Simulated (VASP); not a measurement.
# AlRu in VASP: single point with PBE+D3(BJ)

Aim: the single point of AlRu with PBE+D3(BJ).

Everything below comes from runs of VASP 6.6.1. Logs are shortened: lines on timing, memory, paths and dates and some standing lists are left out, and cuts for length are marked.

## Step 1: The cell of the first run

The cell holds a slab with vacuum, 8 atoms: a = 2.973 Å, b = 4.205 Å, c = 28.329 Å, α = 90.00°, β = 90.00°, γ = 90.00°.

## Step 2: Single point, PBE+D3(BJ)

Contents of INCAR:

```
SYSTEM = AlRu
  ALGO = Normal
  DIPOL = 0.5 0.5 0.324
  EDIFF = 1E-6
  ENCUT = 400
  GGA = PE
  GGA_COMPAT = .FALSE.
  IDIPOL = 3
  ISIF = 2
  ISMEAR = 1
  IVDW = 12
  LASPH = .TRUE.
  LCHARG = .TRUE.
  LDIPOL = .TRUE.
  LELF = .TRUE.
  LREAL = .FALSE.
  LVACPOTAV = .TRUE.
  LVHAR = .TRUE.
  LWAVE = .FALSE.
  NBANDS = 44
  NELM = 120
  NELMDL = -8
  PREC = Accurate
  SIGMA = 0.1
```

Contents of KPOINTS:

```
k-points
0
G
  12 8 1
  0 0 0
```

Contents of POSCAR:

```
AlRu
1.0
    2.9732536396      0.0000000000      0.0000000000
    0.0000000000      4.2048156413      0.0000000000
    0.0000000000      0.0000000000     28.3289964883
Ru Al
4 4
Direct
    0.0000000000      0.0000000000      0.2117971246
    0.0000000000      0.5000000000      0.2874620225
    0.0000000000      0.0000000000      0.3590671229
    0.0000000000      0.5000000000      0.4433201835
    0.5000000000      0.5000000000      0.2117971246
    0.5000000000      0.0000000000      0.2850945438
    0.5000000000      0.5000000000      0.3623531700
    0.5000000000      0.0000000000      0.4279538087
```

Potentials or basis: VASP PAW PBE potentials, release 64 (Ru_pv, Al).

The run is started by

```sh
$ cat potpaw_PBE.64/Ru_pv/POTCAR potpaw_PBE.64/Al/POTCAR > POTCAR
$ mpirun -np 1 vasp_std > vasp.out
```

OUTCAR:

```text
SYSTEM = AlRu
   EDIFF = 1E-6
   ENCUT = 400
   GGA = PE
   ISIF = 2
   ISMEAR = 1
   IVDW = 12
   LASPH = .TRUE.
   LREAL = .FALSE.
   NELM = 120
   NELMDL = -8
   PREC = Accurate
 IVDW          = 12

 ion  position               nearest neighbor table
   1  0.000  0.000  0.212-   6 2.55   6 2.55   5 2.57   5 2.57   5 2.57   5 2.57   2 3.00   2 3.00

   2  0.000  0.500  0.287-   6 2.58   6 2.58   6 2.58   6 2.58   7 2.59   7 2.59   5 2.61   5 2.61
                             3 2.92   3 2.92   1 3.00   1 3.00
   3  0.000  0.000  0.359-   8 2.45   8 2.45   6 2.57   6 2.57   7 2.58   7 2.58   7 2.58   7 2.58
                             2 2.92   2 2.92   4 3.18   4 3.18
   4  0.000  0.500  0.443-   8 2.61   8 2.61   8 2.61   8 2.61   7 2.73   7 2.73   3 3.18   3 3.18

   5  0.500  0.500  0.212-   1 2.57   1 2.57   1 2.57   1 2.57   2 2.61   2 2.61   6 2.95   6 2.95

   6  0.500  0.000  0.285-   1 2.55   1 2.55   3 2.57   3 2.57   2 2.58   2 2.58   2 2.58   2 2.58
                             5 2.95   5 2.95   7 3.03   7 3.03
   7  0.500  0.500  0.362-   3 2.58   3 2.58   3 2.58   3 2.58   2 2.59   2 2.59   4 2.73   4 2.73
                             8 2.81   8 2.81   6 3.03   6 3.03
   8  0.500  0.000  0.428-   3 2.45   3 2.45   4 2.61   4 2.61   4 2.61   4 2.61   7 2.81   7 2.81

  LATTYP: Found a simple orthorhombic cell.
 ALAT       =     2.9732536396
 B/A-ratio  =     1.4142135690
 C/A-ratio  =     9.5279447777

  Lattice vectors:

 A1 = (   2.9732536396,   0.0000000000,   0.0000000000)
 A2 = (   0.0000000000,   4.2048156413,   0.0000000000)
 A3 = (   0.0000000000,   0.0000000000,  28.3289964883)

Analysis of symmetry for initial positions (statically):
=====================================================================
 Subroutine PRICEL returns:
 Original cell was already a primitive cell.

 Routine SETGRP: Setting up the symmetry group for a
 simple orthorhombic supercell.

 Subroutine GETGRP returns: Found  4 space group operations
 (whereof  4 operations were pure point group operations)
 out of a pool of  8 trial point group operations.

The static configuration has the point symmetry C_2v.

Analysis of symmetry for dynamics (positions and initial velocities):
=====================================================================
 Subroutine PRICEL returns:
 Original cell was already a primitive cell.

 Routine SETGRP: Setting up the symmetry group for a
 simple orthorhombic supercell.

 Subroutine GETGRP returns: Found  4 space group operations
 (whereof  4 operations were pure point group operations)
 out of a pool of  8 trial point group operations.

The dynamic configuration has the point symmetry C_2v.

 Subroutine INISYM returns: Found  4 space group operations
 (whereof  4 operations are pure point group operations),
 and found     1 'primitive' translations

----------------------------------------------------------------------------------------

                                     Primitive cell

  volume of cell :     354.1686

  direct lattice vectors                    reciprocal lattice vectors
     2.973253640  0.000000000  0.000000000     0.336331885  0.000000000  0.000000000
     0.000000000  4.204815641  0.000000000     0.000000000  0.237822555  0.000000000
     0.000000000  0.000000000 28.328996488     0.000000000  0.000000000  0.035299521

  length of vectors
     2.973253640  4.204815641 28.328996488     0.336331885  0.237822555  0.035299521

  position of ions in fractional coordinates (direct lattice)
     0.000000000  0.000000000  0.211797125
     0.000000000  0.500000000  0.287462023
     0.000000000  0.000000000  0.359067123
     0.000000000  0.500000000  0.443320183
     0.500000000  0.500000000  0.211797125
     0.500000000  0.000000000  0.285094544
     0.500000000  0.500000000  0.362353170
     0.500000000  0.000000000  0.427953809

  ion indices of the primitive-cell ions
   primitive index   ion index
                 1           1
                 2           2
                 3           3
                 4           4
                 5           5
                 6           6
                 7           7
                 8           8

----------------------------------------------------------------------------------------

 KPOINTS: k-points

Automatic generation of k-mesh.
 Grid dimensions read from file:
 generate k-points for:   12    8    1

 Generating k-lattice:

  Cartesian coordinates                     Fractional coordinates (reciprocal lattice)
     0.028027657  0.000000000  0.000000000     0.083333333  0.000000000  0.000000000
     0.000000000  0.029727819  0.000000000     0.000000000  0.125000000  0.000000000
     0.000000000  0.000000000  0.035299521     0.000000000  0.000000000  1.000000000

  Length of vectors
     0.028027657  0.029727819  0.035299521

  Shift w.r.t. Gamma in fractional coordinates (k-lattice)
     0.000000000  0.000000000  0.000000000

 Subroutine IBZKPT returns following result:
 ===========================================

 Found     35 irreducible k-points:

 Following reciprocal coordinates:
            Coordinates               Weight
  0.000000  0.000000  0.000000      1.000000
  0.083333  0.000000  0.000000      2.000000
  0.166667  0.000000  0.000000      2.000000
  0.250000  0.000000  0.000000      2.000000
  0.333333  0.000000  0.000000      2.000000
  0.416667  0.000000  0.000000      2.000000
[... 16 lines left out ...]
  0.083333  0.375000  0.000000      4.000000
  0.166667  0.375000  0.000000      4.000000
 [... further k-points ...]
   k-points           NKPTS =     35   k-points in BZ     NKDIM =     35   number of bands    NBANDS=     44
   number of dos      NEDOS =    301   number of ions     NIONS =      8
   total plane-waves  NPLWV = 107520
   dimension x,y,z NGX =    20 NGY =   28 NGZ =  192
   dimension x,y,z NGXF=    40 NGYF=   56 NGZF=  384
   ions per type =               4   4
   NGX,Y,Z   is equivalent  to a cutoff of  11.18, 11.07, 11.27 a.u.
   NGXF,Y,Z  is equivalent  to a cutoff of  22.37, 22.14, 22.53 a.u.
 SYSTEM =  AlRu
   PREC   = accura    normal or accurate (medium, high low for compatibility)
   ISTART =      0    job   : 0-new  1-cont  2-samecut
   ICHARG =      2    charge: 1-file 2-atom 10-const
   ISPIN  =      1    spin polarized calculation?
   LNONCOLLINEAR =      F non collinear calculations
   LSORBIT =      F    spin-orbit coupling
   LASPH  =      T    aspherical Exc in radial PAW
   ENCUT  =  400.0 eV  29.40 Ry    5.42 a.u.   4.85  6.86 46.20*2*pi/ulx,y,z
   NELM   =    120;   NELMIN=  2; NELMDL= -8     # of ELM steps
   EDIFF  = 0.1E-05   stopping-criterion for ELM
   LREAL  =      F    real-space projection
[... 7 lines left out ...]
   TEBEG  =    0.0;   TEEND  =   0.0 temperature during run
   PSTRESS=    0.0 pullay stress
   NELECT =      68.0000    total number of electrons
   NUPDOWN=      -1.0000    fix difference up-down
   EMIN   =  10.00;   EMAX   =-10.00  energy-range for DOS
   EFERMI =   0.00;   METHOD = LEGACY
   ISMEAR =     1;   SIGMA  =   0.10  broadening in eV -4-tet -1-fermi 0-gaus
   EFERMI_NEDOS =   21; number of points for ismear=-14 and -15
   IALGO  =     38    algorithm
   IMIX   =      4    mixing-type and parameters
     AMIX     =   0.40;   BMIX     =  1.00
     AMIX_MAG =   1.60;   BMIX_MAG =  1.00
  volume/ion in A,a.u.               =      44.27       298.76
  Fermi-wavevector in a.u.,A,eV,Ry     =   0.944440  1.784733 12.135950  0.891967
  Thomas-Fermi vector in A             =   2.072245
   LORBIT       =      0    0 simple, 1 ext, 2 COOP (PROOUT), +10 PAW based schemes
   GGA     = PE    functional components
   LHFCALC =     F    Hartree Fock is set to
   AEXX    =    0.0000 exact exchange contribution
   IVDW    =    12    specifies the selected vdW correction
   LEPSILON=     F    determine dielectric tensor
   LRPA    =     F    only Hartree local field effects (RPA)
 non-spin polarized calculation
 Methfessel and Paxton  Order N= 1 SIGMA  =   0.10
  energy-cutoff  :      400.00
  volume of cell :      354.17
 maximum number of plane-waves:      6492
 NGX is ok and might be reduce to    20
   NGX =  9   NGY = 13   NGZ = 93

 dipolmoment           0.000000      0.000000     -0.002834 electrons x Angstroem

 number of electron      67.9999954 magnetization

 dipolmoment           0.000000      0.000000      0.002253 electrons x Angstroem

 Free energy of the ion-electron system (eV)
  ---------------------------------------------------
  ext. energy  EPLUGINS =         0.00000000
  ---------------------------------------------------
  free energy    TOTEN  =       -53.25401114 eV

  energy without entropy =      -53.25236342  energy(sigma->0) =      -53.25346190

 E-fermi :   0.0379     XC(G=0):  -4.5282

 val. band max:        0.0182173688   @ k =   0.0000   0.5000   0.0000
 cond. band min:       0.0387266999   @ k =   0.0000   0.2500   0.0000
 fundamental gap:      0.0205093312
 Fermi energy:         0.0379491047

 k-point     1 :       0.0000    0.0000    0.0000
  band No.  band energies     occupation
      1     -41.9911      2.00000
      2     -41.9873      2.00000
      3     -41.8612      2.00000
      4     -41.8581      2.00000
      5     -41.8474      2.00000
      6     -41.8076      2.00000
[... 36 lines left out ...]
     43       4.8764      0.00000
     44       5.0643      0.00000

 k-point     2 :       0.0833    0.0000    0.0000
  band No.  band energies     occupation
      1     -41.9894      2.00000
      2     -41.9857      2.00000
      3     -41.8626      2.00000
      4     -41.8598      2.00000
      5     -41.8564      2.00000
      6     -41.8062      2.00000
[... 1026 lines left out ...]
 k-point    24 :       0.1667    0.3750    0.0000
  band No.  band energies     occupation
      1     -42.0048      2.00000
      2     -41.9876      2.00000
      3     -41.9014      2.00000
      4     -41.8638      2.00000
      5     -41.8376      2.00000
      6     -41.8119      2.00000
[... 36 lines left out ...]
     43       5.6169      0.00000
     44       6.0319      0.00000

 [... further k-points ...]

------------------------ aborting loop because EDIFF is reached ----------------------------------------

 Edisp (eV)   -3.03027

 E8    (eV) :    -1.4248

  FORCE on cell =-STRESS in cart. coord.  units (eV):
  Direction    XX          YY          ZZ          XY          YZ          ZX
  --------------------------------------------------------------------------------------
  -------------------------------------------------------------------------------------
  Total      -4.43050    -6.40505    -1.60625     0.00000     0.00000     0.00000
  in kB     -20.04255   -28.97498    -7.26629     0.00000     0.00000     0.00000
  external pressure =      -18.76 kB  Pullay stress =        0.00 kB

 VOLUME and BASIS-vectors are now :
 -----------------------------------------------------------------------------
  energy-cutoff  :      400.00
  volume of cell :      354.17
      direct lattice vectors                 reciprocal lattice vectors
     2.973253640  0.000000000  0.000000000     0.336331885  0.000000000  0.000000000
     0.000000000  4.204815641  0.000000000     0.000000000  0.237822555  0.000000000
     0.000000000  0.000000000 28.328996488     0.000000000  0.000000000  0.035299521

 POSITION                                       TOTAL-FORCE (eV/Angst)
 -----------------------------------------------------------------------------------
      0.00000      0.00000      6.00000         0.000000      0.000000     -0.198089
      0.00000      2.10241      8.14351         0.000000      0.000000      0.019944
      0.00000      0.00000     10.17201         0.000000      0.000000     -0.083786
      0.00000      2.10241     12.55882         0.000000      0.000000     -1.620407
      1.48663      2.10241      6.00000         0.000000      0.000000      0.196947
      1.48663      0.00000      8.07644         0.000000      0.000000      0.036625
      1.48663      2.10241     10.26510         0.000000      0.000000      0.246936
      1.48663      0.00000     12.12350         0.000000      0.000000      1.401829
 -----------------------------------------------------------------------------------
    total drift:                               -0.000000      0.000000      0.001865

  FREE ENERGIE OF THE ION-ELECTRON SYSTEM (eV)
  ---------------------------------------------------
  free  energy   TOTEN  =       -56.2842833482 eV

  energy  without entropy=      -56.2826356278  energy(sigma->0) =      -56.28373411

 vacuum level on the upper side and lower side of the slab         4.766         4.733
```

It took 16 min on 1 thread of Oxide Virtual Turin-like, shared host; peak memory 0.46 GiB.

Results:

```
Free energy                : -56.2843 eV
Largest force              : 1.620 eV/Å
Band gap on the k mesh     : zero (bands 34 and 35 overlap by 1.50 eV)
Dispersion energy per atom : -0.379 eV
```

Forces on the atoms (eV/Å):
```
Ru   0.000  0.000 -0.198
Ru   0.000  0.000  0.020
Ru   0.000  0.000 -0.084
Ru   0.000  0.000 -1.620
Al   0.000  0.000  0.197
Al   0.000  0.000  0.037
Al   0.000  0.000  0.247
Al   0.000  0.000  1.402
```

Levels at points of the mesh, in eV from the Fermi level:
| k point | band 31 | band 32 | band 33 | band 34 | band 35 | band 36 | band 37 | band 38 |
| --- | --- | --- | --- | --- | --- | --- | --- | --- |
| (0.00, 0.00, 0.00) | -0.44 | -0.17 | -0.06 | 0.01 | 0.03 | 0.11 | 0.18 | 0.41 |
| (0.50, 0.00, 0.00) | -0.32 | 0.01 | 0.37 | 0.86 | 1.09 | 2.23 | 2.34 | 2.43 |
| (0.00, 0.50, 0.00) | -0.80 | -0.75 | -0.16 | -0.02 | 0.27 | 0.29 | 0.56 | 0.67 |
| (0.50, 0.50, 0.00) | -0.57 | -0.46 | -0.20 | 0.02 | 0.56 | 0.82 | 1.11 | 1.25 |

The gap in the log of VASP goes by the Fermi energy; the results here count the filled bands.